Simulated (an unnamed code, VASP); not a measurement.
## Y: VASP beside the unnamed code

```
Y
1.0
     5.77506    0.00000    0.00000
    -2.88753    5.00135    0.00000
     0.00000    0.00000    3.60968
Y
3
Direct
  0.00000 0.00000 0.00000
  0.33333 0.66667 0.50000
  0.66667 0.33333 0.50000
```

Alike in both runs: task single point; functional BLYP; k mesh 7 × 7 × 10; occupations fermi-dirac, width 0.1 eV; no spin polarisation.

```csv
,VASP,unnamed code
version,VASP 6.6.1,unnamed code
potentials or method,"VASP PAW PBE potentials, release 64 (Y_sv)","plane waves (420 eV) with PAW, scalar-relativistic"
plane-wave cutoff (eV),520,420
valence electrons in the cell,33,33
```

The unnamed code gave:

* pressure (GPa): -1.4
* traceless stress, the component that is largest in VASP (GPa): 0.07

Task: Estimate VASP's values.

Result: Pressure (GPa): -1.4; traceless stress, the component that is largest in VASP (GPa): 0.06.

VASP's potentials were made for PBE, not for BLYP. The functional is the same, so the differences come from potentials, cutoffs and numerics.

How long it took:

|  | VASP | unnamed code |
| --- | --- | --- |
| wall time | not given | 2.2 s |
| run on | 1 core | 2 threads |
| processor | AMD EPYC 7571 | Intel Xeon 6975P-C (Granite Rapids) |
| launch command | `mpirun -np 1 vasp_std > vasp.out` | not recorded |

Each run was timed once on a host shared with other jobs, which can slow it. A time includes anything else that the run computed. The unnamed code was a development build. These times show the scale of the cost.
